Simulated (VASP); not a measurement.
A run of VASP 6.6.1 is set up as follows.

The input INCAR:

```
SYSTEM = LiZnF3
PREC     = Accurate       ! precision mode
ENCUT    = 750            ! plane-wave cutoff, eV
EDIFF    = 1E-7           ! SCF threshold, eV
ISMEAR   = 0              ! smearing method
SIGMA    = 0.15           ! smearing width, eV
LREAL    = .False.        ! projectors in reciprocal space
LASPH    = .True.         ! aspherical terms in the spheres
NELM     = 120            ! most SCF steps
ALGO     = Normal         ! electronic algorithm
ISIF     = 3              ! what is computed and relaxed
LWAVE    = .False.        ! write WAVECAR
LCHARG   = .False.        ! write CHGCAR
GGA      = PE             ! functional
IBRION   = 2              ! ionic algorithm
NSW      = 36             ! ionic steps
EDIFFG   = -0.08          ! ionic threshold
GGA_COMPAT= .False.      
NELMIN   = 4
```

The input KPOINTS:

```
Automatic mesh
0
Gamma
  4 4 2
  0 0 0
```

Contents of POSCAR:

```
LiZnF3
1.0
    3.5213376400      0.0000000000      0.0000000000
   -1.7606688200      3.0495678500      0.0000000000
    0.0000000000      0.0000000000      6.2607901800
Li Zn F
1 1 3
Direct
    0.3333333300      0.6666666700      0.0000000000
    0.0000000000      0.0000000000      0.5000000000
    0.0000000000      0.0000000000      0.1311872200
    0.0000000000      0.0000000000      0.8688127800
    0.3333333300      0.6666666700      0.5000000000
```

Potentials or basis: VASP PAW PBE potentials, release 64 (Li_sv, Zn, F).

The run is started by

```bash
$ cat potpaw_PBE.64/Li_sv/POTCAR potpaw_PBE.64/Zn/POTCAR potpaw_PBE.64/F/POTCAR > POTCAR
$ mpirun -np 1 vasp_std > vasp.out
```

**Question.** Predict the relaxed volume.

**Answer.** 13.24 Å³/atom.

**Question.** What does it give for the band gap on the k mesh?

**Answer.** 3.38 eV (least direct gap 4.27 eV).

The path:
| step | energy change (eV) | largest force (eV/Å) | pressure (GPa) | volume (Å³) |
| --- | --- | --- | --- | --- |
| 1 | 0.0000 | 11.0449 | 6.73 | 67.23 |
| 2 | -2.9354 | 0.7250 | -2.82 | 72.57 |
| 3 | -3.0637 | 0.9491 | -5.60 | 70.59 |
| 4 | -3.0910 | 0.4274 | -5.09 | 71.18 |
| 5 | -3.0909 | 0.4929 | -5.18 | 71.10 |
| 6 | -3.2347 | 0.4884 | 0.10 | 66.81 |
| 7 | -3.2352 | 0.4202 | -0.24 | 67.03 |
| 8 | -3.2523 | 0.2592 | -0.24 | 66.70 |
| 9 | -3.2623 | 0.0042 | -0.16 | 66.21 |

Caveat: the k points lie up to 0.52 Å⁻¹ apart in the final cell. A k mesh can miss the band edges.

Time and hardware: the PBE cell relaxation behind this (5 atoms in its input) took 2.9 min on one MPI rank of Intel Xeon 8481C. The host was shared, so the time is rough.
